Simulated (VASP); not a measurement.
# Pd2PtS3 (I4/mmm) in VASP: notebook

The runs below take Pd2PtS3 through single point, relaxation of cell and atoms, with PBE.

All numbers are computed with VASP 6.6.1; they aren't measurements. Logs are shortened: lines on timing, memory, paths and dates and some standing lists are left out, and cuts for length are marked.

### Step 1. The cell of the first run

Symmetry: I4/mmm, No. 139, tetragonal system. The conventional cell has a = 4.799 Å, b = 4.799 Å, c = 9.246 Å, α = 90.00°, β = 90.00°, γ = 90.00°. Within 3.1 Å of Pd (site symmetry -4m2) lie 2 S at 2.31 Å. Pt (site symmetry 4/mmm) has 4 S at 2.40 Å within 3.2 Å. Within 3.1 Å of S (site symmetry mmm) lie 2 Pd at 2.31 Å and 2 Pt at 2.40 Å and 2 S at 2.40 Å. S (site symmetry 4/mmm) has 4 S at 2.40 Å within 3.2 Å.

The cell was generated, and may not be a known phase.

### Step 2. Single point, PBE

The input, INCAR:

```
SYSTEM = Pd2PtS3
PREC = Accurate
ENCUT = 520
EDIFF = 1E-6
ISMEAR = 0
SIGMA = 0.1
LREAL = .False.
LASPH = .True.
NELM = 80
ALGO = Normal
ISIF = 2
LWAVE = .False.
LCHARG = .False.
GGA = PE
NBANDS = 33
```

The input, KPOINTS:

```
regular mesh
0
Gamma
  4 4 4
  0 0 0
```

The input, POSCAR:

```
Pd2PtS3
1.0
   -2.3995244245      2.3995244245      4.6227802688
    2.3995244245     -2.3995244245      4.6227802688
    2.3995244245      2.3995244245     -4.6227802688
Pd Pt S
2 1 3
Direct
    0.7500000000      0.2500000000      0.5000000000
    0.2500000000      0.7500000000      0.5000000000
    0.5000000000      0.5000000000      0.0000000000
    0.5000000000      0.0000000000      0.5000000000
    0.0000000000      0.5000000000      0.5000000000
    0.0000000000      0.0000000000      0.0000000000
```

Potentials or basis: VASP PAW PBE potentials, release 64 (Pd, Pt, S).

Started as:

```console
> cat potpaw_PBE.64/Pd/POTCAR potpaw_PBE.64/Pt/POTCAR potpaw_PBE.64/S/POTCAR > POTCAR
> mpirun -np 1 vasp_std > vasp.out
```

OUTCAR:

```text
SYSTEM = Pd2PtS3
   PREC = Accurate
   ENCUT = 520
   EDIFF = 1E-6
   ISMEAR = 0
   LREAL = .False.
   LASPH = .True.
   NELM = 80
   ISIF = 2
   GGA = PE

 ion  position               nearest neighbor table
   1  0.750  0.250  0.500-   4 2.31   5 2.31   3 3.33   3 3.33   3 3.33   3 3.33   2 3.39   2 3.39
                             2 3.39   2 3.39
   2  0.250  0.750  0.500-   4 2.31   5 2.31   3 3.33   3 3.33   3 3.33   3 3.33   1 3.39   1 3.39
                             1 3.39   1 3.39
   3  0.500  0.500  0.000-   4 2.40   5 2.40   4 2.40   5 2.40   2 3.33   1 3.33   1 3.33   2 3.33
                             2 3.33   1 3.33   1 3.33   2 3.33
   4  0.500  0.000  0.500-   1 2.31   2 2.31   3 2.40   6 2.40   3 2.40   6 2.40
   5  0.000  0.500  0.500-   1 2.31   2 2.31   3 2.40   6 2.40   6 2.40   3 2.40
   6  0.000  0.000  0.000-   4 2.40   5 2.40   5 2.40   4 2.40

  LATTYP: Found a body centered tetragonal cell.
 ALAT       =     4.7990488490
 C/A-ratio  =     1.9265402017

  Lattice vectors:

 A1 = (  -2.3995244245,   2.3995244245,   4.6227802688)
 A2 = (   2.3995244245,  -2.3995244245,   4.6227802688)
 A3 = (   2.3995244245,   2.3995244245,  -4.6227802688)

Analysis of symmetry for initial positions (statically):
=====================================================================
 Subroutine PRICEL returns:
 Original cell was already a primitive cell.

 Routine SETGRP: Setting up the symmetry group for a
 body centered tetragonal supercell.

 Subroutine GETGRP returns: Found 16 space group operations
 (whereof 16 operations were pure point group operations)
 out of a pool of 16 trial point group operations.

The static configuration has the point symmetry D_4h.

Analysis of symmetry for dynamics (positions and initial velocities):
=====================================================================
 Subroutine PRICEL returns:
 Original cell was already a primitive cell.

 Routine SETGRP: Setting up the symmetry group for a
 body centered tetragonal supercell.

 Subroutine GETGRP returns: Found 16 space group operations
 (whereof 16 operations were pure point group operations)
 out of a pool of 16 trial point group operations.

The dynamic configuration has the point symmetry D_4h.

 Subroutine INISYM returns: Found 16 space group operations
 (whereof 16 operations are pure point group operations),
 and found     1 'primitive' translations

----------------------------------------------------------------------------------------

                                     Primitive cell

  volume of cell :     106.4667

  direct lattice vectors                    reciprocal lattice vectors
    -2.399524425  2.399524425  4.622780269     0.000000000  0.208374624  0.108160019
     2.399524425 -2.399524425  4.622780269     0.208374624  0.000000000  0.108160019
     2.399524425  2.399524425 -4.622780269     0.208374624  0.208374624  0.000000000

  length of vectors
     5.734590861  5.734590861  5.734590861     0.234773452  0.234773452  0.294686219

  position of ions in fractional coordinates (direct lattice)
     0.750000000  0.250000000  0.500000000
     0.250000000  0.750000000  0.500000000
     0.500000000  0.500000000  0.000000000
     0.500000000  0.000000000  0.500000000
     0.000000000  0.500000000  0.500000000
     0.000000000  0.000000000  0.000000000

  ion indices of the primitive-cell ions
   primitive index   ion index
                 1           1
                 2           2
                 3           3
                 4           4
                 5           5
                 6           6

----------------------------------------------------------------------------------------

 KPOINTS: regular mesh

Automatic generation of k-mesh.
 Grid dimensions read from file:
 generate k-points for:    4    4    4

 Generating k-lattice:

  Cartesian coordinates                     Fractional coordinates (reciprocal lattice)
     0.000000000  0.052093656  0.027040005     0.250000000  0.000000000  0.000000000
     0.052093656  0.000000000  0.027040005     0.000000000  0.250000000  0.000000000
     0.052093656  0.052093656  0.000000000     0.000000000  0.000000000  0.250000000

  Length of vectors
     0.058693363  0.058693363  0.073671555

  Shift w.r.t. Gamma in fractional coordinates (k-lattice)
     0.000000000  0.000000000  0.000000000

 Subroutine IBZKPT returns following result:
 ===========================================

 Found     13 irreducible k-points:

 Following reciprocal coordinates:
            Coordinates               Weight
  0.000000  0.000000  0.000000      1.000000
  0.250000 -0.000000  0.000000      8.000000
  0.500000 -0.000000  0.000000      4.000000
  0.250000  0.250000  0.000000      8.000000
  0.500000  0.250000  0.000000     16.000000
 -0.250000  0.250000  0.000000      4.000000
  0.500000  0.500000  0.000000      2.000000
  0.250000  0.250000  0.250000      2.000000
 -0.250000  0.250000  0.250000      4.000000
  0.500000  0.500000  0.250000      4.000000
 -0.250000  0.500000  0.250000      8.000000
 -0.250000 -0.250000  0.250000      2.000000
  0.500000  0.500000  0.500000      1.000000
   k-points           NKPTS =     13   k-points in BZ     NKDIM =     13   number of bands    NBANDS=     33
   number of dos      NEDOS =    301   number of ions     NIONS =      6
   total plane-waves  NPLWV = 110592
   dimension x,y,z NGX =    48 NGY =   48 NGZ =   48
   dimension x,y,z NGXF=    96 NGYF=   96 NGZF=   96
   ions per type =               2   1   3
   NGX,Y,Z   is equivalent  to a cutoff of  13.92, 13.92, 13.92 a.u.
   NGXF,Y,Z  is equivalent  to a cutoff of  27.83, 27.83, 27.83 a.u.
 SYSTEM =  Pd2PtS3
   PREC   = accura    normal or accurate (medium, high low for compatibility)
   ISTART =      0    job   : 0-new  1-cont  2-samecut
   ICHARG =      2    charge: 1-file 2-atom 10-const
   ISPIN  =      1    spin polarized calculation?
   LNONCOLLINEAR =      F non collinear calculations
   LSORBIT =      F    spin-orbit coupling
   LASPH  =      T    aspherical Exc in radial PAW
   ENCUT  =  520.0 eV  38.22 Ry    6.18 a.u.  10.66 10.66 10.66*2*pi/ulx,y,z
   NELM   =     80;   NELMIN=  2; NELMDL= -5     # of ELM steps
   EDIFF  = 0.1E-05   stopping-criterion for ELM
   LREAL  =      F    real-space projection
   EDIFFG = 0.1E-04   stopping-criterion for IOM
   NSW    =      0    number of steps for IOM
   IBRION =     -1    ionic relax: 0-MD 1-quasi-New 2-CG
   NFREE  =      0    steps in history (QN), initial steepest desc. (CG)
   ISIF   =      2    stress and relaxation
   ISYM   =      2    0-nonsym 1-usesym 2-fastsym
   POTIM  = 0.5000    time-step for ionic-motion
   TEBEG  =    0.0;   TEEND  =   0.0 temperature during run
   PSTRESS=    0.0 pullay stress
   NELECT =      48.0000    total number of electrons
   NUPDOWN=      -1.0000    fix difference up-down
   EMIN   =  10.00;   EMAX   =-10.00  energy-range for DOS
   EFERMI =   0.00;   METHOD = LEGACY
   ISMEAR =     0;   SIGMA  =   0.10  broadening in eV -4-tet -1-fermi 0-gaus
   EFERMI_NEDOS =   21; number of points for ismear=-14 and -15
   IALGO  =     38    algorithm
   IMIX   =      4    mixing-type and parameters
     AMIX     =   0.40;   BMIX     =  1.00
     AMIX_MAG =   1.60;   BMIX_MAG =  1.00
  volume/ion in A,a.u.               =      17.74       119.75
  Fermi-wavevector in a.u.,A,eV,Ry     =   1.255309  2.372190 21.440077  1.575801
  Thomas-Fermi vector in A             =   2.389072
   LORBIT       =      0    0 simple, 1 ext, 2 COOP (PROOUT), +10 PAW based schemes
   GGA     = PE    functional components
   LHFCALC =     F    Hartree Fock is set to
   AEXX    =    0.0000 exact exchange contribution
   IVDW    =     0    specifies the selected vdW correction
   LEPSILON=     F    determine dielectric tensor
   LRPA    =     F    only Hartree local field effects (RPA)
 non-spin polarized calculation
 Gauss-broadening in eV      SIGMA  =   0.10
  energy-cutoff  :      520.00
  volume of cell :      106.47
 maximum number of plane-waves:      2897
 NGX is ok and might be reduce to    48

 number of electron      48.0000006 magnetization

 Free energy of the ion-electron system (eV)
  ---------------------------------------------------
  ext. energy  EPLUGINS =         0.00000000
  ---------------------------------------------------
  free energy    TOTEN  =       -27.64530784 eV

  energy without entropy =      -27.63489701  energy(sigma->0) =      -27.64010243

 E-fermi :   7.2682     XC(G=0): -11.1202

 val. band max:        7.2609894742   @ k =  -0.2500   0.5000   0.2500
 cond. band min:       7.3524228905   @ k =   0.5000   0.5000   0.2500
 fundamental gap:      0.0914334163
 Fermi energy:         7.2681856725

 k-point     1 :       0.0000    0.0000    0.0000
  band No.  band energies     occupation
      1      -9.4665      2.00000
      2      -6.8489      2.00000
      3      -3.6425      2.00000
      4      -0.6170      2.00000
      5      -0.6170      2.00000
      6       0.7997      2.00000
[... 25 lines left out ...]
     32      13.9046      0.00000
     33      14.0283      0.00000

 k-point     2 :       0.2500   -0.0000    0.0000
  band No.  band energies     occupation
      1      -9.1236      2.00000
      2      -7.1209      2.00000
      3      -4.2872      2.00000
      4      -0.5743      2.00000
      5       0.2230      2.00000
      6       0.7942      2.00000
[... 25 lines left out ...]
     32      14.1962      0.00000
     33      14.5424      0.00000
[... 358 lines left out ...]
     32      13.7925      0.00000
     33      14.4419      0.00000

 k-point    13 :       0.5000    0.5000    0.5000
  band No.  band energies     occupation
      1      -9.2395      2.00000
      2      -7.2304      2.00000
      3      -3.4897      2.00000
      4      -0.4445      2.00000
      5      -0.4445      2.00000
      6      -0.3272      2.00000
[... 25 lines left out ...]
     32      13.3079      0.00000
     33      13.6881      0.00000

------------------------ aborting loop because EDIFF is reached ----------------------------------------

  FORCE on cell =-STRESS in cart. coord.  units (eV):
  Direction    XX          YY          ZZ          XY          YZ          ZX
  --------------------------------------------------------------------------------------
  -------------------------------------------------------------------------------------
  Total       -0.1084676     -0.1084676      0.0573196      0.0000000      0.0000000      0.0000000
  in kB       -1.6322895     -1.6322895      0.8625818      0.0000000      0.0000000      0.0000000
  external PRESSURE =      -0.8006657 kB  Pullay stress =       0.0000000 kB

 VOLUME and BASIS-vectors are now :
 -----------------------------------------------------------------------------
  energy-cutoff  :      520.00
  volume of cell :      106.47
      direct lattice vectors                 reciprocal lattice vectors
    -2.399524425  2.399524425  4.622780269     0.000000000  0.208374624  0.108160019
     2.399524425 -2.399524425  4.622780269     0.208374624  0.000000000  0.108160019
     2.399524425  2.399524425 -4.622780269     0.208374624  0.208374624  0.000000000

 POSITION                                       TOTAL-FORCE (eV/Angst)
 -----------------------------------------------------------------------------------
      0.00000      2.39952      2.31139         0.000000     -0.000000     -0.000000
      2.39952      0.00000      2.31139         0.000000      0.000000     -0.000000
      0.00000      0.00000      4.62278        -0.000000      0.000000      0.000000
      0.00000      2.39952      0.00000        -0.000000      0.000000      0.000000
      2.39952      0.00000      0.00000        -0.000000      0.000000      0.000000
      0.00000      0.00000      0.00000        -0.000000      0.000000      0.000000
 -----------------------------------------------------------------------------------
    total drift:                               -0.000000     -0.000000      0.000000

  FREE ENERGIE OF THE ION-ELECTRON SYSTEM (eV)
  ---------------------------------------------------
  free  energy   TOTEN  =       -27.6453078401 eV

  energy  without entropy=      -27.6348970115  energy(sigma->0) =      -27.64010243
```

Run time: 40 s. Hardware: 1 thread of Intel Xeon 6975P-C (Granite Rapids), shared host; peak memory 0.34 GiB.

Results:

```yaml
Free_energy: -27.6453 eV
Pressure: -0.1 GPa
Band_gap_on_the_k_mesh: zero (bands 24 and 25 overlap by 0.82 eV)
```

Stress tensor (GPa, compression positive):
```
-0.16  0.00  0.00
 0.00 -0.16  0.00
 0.00  0.00  0.09
```

Levels at points of the mesh, in eV from the Fermi level:
| k point | band 22 | band 23 | band 24 | band 25 | band 26 | band 27 |
| --- | --- | --- | --- | --- | --- | --- |
| (0.00, 0.00, 0.00) | -1.05 | -0.77 | -0.17 | 0.90 | 0.93 | 2.00 |
| (0.50, 0.00, 0.00) | -1.28 | -1.06 | -0.86 | -0.31 | 0.79 | 2.54 |
| (0.50, 0.50, 0.00) | -1.02 | -0.87 | -0.76 | 0.41 | 0.77 | 2.32 |
| (0.50, 0.50, 0.50) | -0.88 | -0.88 | -0.77 | -0.20 | 1.05 | 4.60 |

Caveat: the k points lie up to 0.37 Å⁻¹ apart, too coarse for converged energies and pressures of a metal; spin-orbit coupling is left out, which moves the levels of the heavy elements.

### Step 3. Single point, PBE

This run uses another cell than the first one, of 22.89 Å³/atom.

The input, INCAR:

```
PREC     = Accurate       # precision mode
ENCUT    = 520            # plane-wave cutoff, eV
EDIFF    = 1E-6           # SCF threshold, eV
ISMEAR   = 0              # smearing method
SIGMA    = 0.1            # smearing width, eV
LREAL    = False          # projectors in reciprocal space
LASPH    = True           # aspherical terms in the spheres
NELM     = 100            # most SCF steps
ALGO     = Normal         # electronic algorithm
ISIF     = 2              # what is computed and relaxed
LWAVE    = False          # write WAVECAR
LCHARG   = False          # write CHGCAR
GGA      = PE             # functional
NBANDS   = 33             # bands
```

The input, KPOINTS:

```
Automatic mesh
0
Gamma
  4 4 4
```

Changes to POSCAR since step 2:

```diff
@@ -2,5 +2,5 @@
 1.0
-   -2.3995244245      2.3995244245      4.6227802688
-    2.3995244245     -2.3995244245      4.6227802688
-    2.3995244245      2.3995244245     -4.6227802688
+   -2.9420465800      2.9420465800      3.9662751900
+    2.9420465800     -2.9420465800      3.9662751900
+    2.9420465800      2.9420465800     -3.9662751900
 Pd Pt S
```

Potentials or basis: VASP PAW PBE potentials, release 64 (Pd, Pt, S).

Started as:

```console
> cat potpaw_PBE.64/Pd/POTCAR potpaw_PBE.64/Pt/POTCAR potpaw_PBE.64/S/POTCAR > POTCAR
> mpirun -np 1 vasp_std > vasp.out
```

It took 43 s on 1 thread of Intel Xeon 6975P-C (Granite Rapids), shared host; peak memory 0.34 GiB.

Results (log left out):

| Item | Value |
| --- | --- |
| Free energy | -22.0052 eV |
| Pressure | 7.6 GPa |
| Band gap on the k mesh | zero (bands 24 and 25 overlap by 0.09 eV) |

Stress tensor (GPa, compression positive):
```
-12.29   0.00   0.00
  0.00 -12.29   0.00
  0.00   0.00  47.52
```

Levels at points of the mesh, in eV from the Fermi level:
| k point | band 21 | band 22 | band 23 | band 24 | band 25 | band 26 | band 27 | band 28 |
| --- | --- | --- | --- | --- | --- | --- | --- | --- |
| (0.00, 0.00, 0.00) | -1.05 | -0.70 | -0.70 | -0.45 | 0.07 | 0.82 | 2.05 | 2.05 |
| (0.50, 0.00, 0.00) | -0.92 | -0.88 | -0.69 | -0.64 | -0.04 | 0.53 | 1.65 | 2.65 |
| (0.50, 0.50, 0.00) | -0.88 | -0.70 | -0.47 | -0.43 | 0.21 | 0.45 | 1.84 | 3.38 |
| (0.50, 0.50, 0.50) | -1.01 | -0.83 | -0.03 | -0.03 | 0.33 | 0.49 | 2.01 | 2.01 |

Caveat: the stress differs along the axes, from -12 to 48 GPa; spin-orbit coupling is left out, which moves the levels of the heavy elements.

(Part 1 of 2 ends here.)

The gap in the log of VASP goes by the Fermi energy; the results here count the filled bands.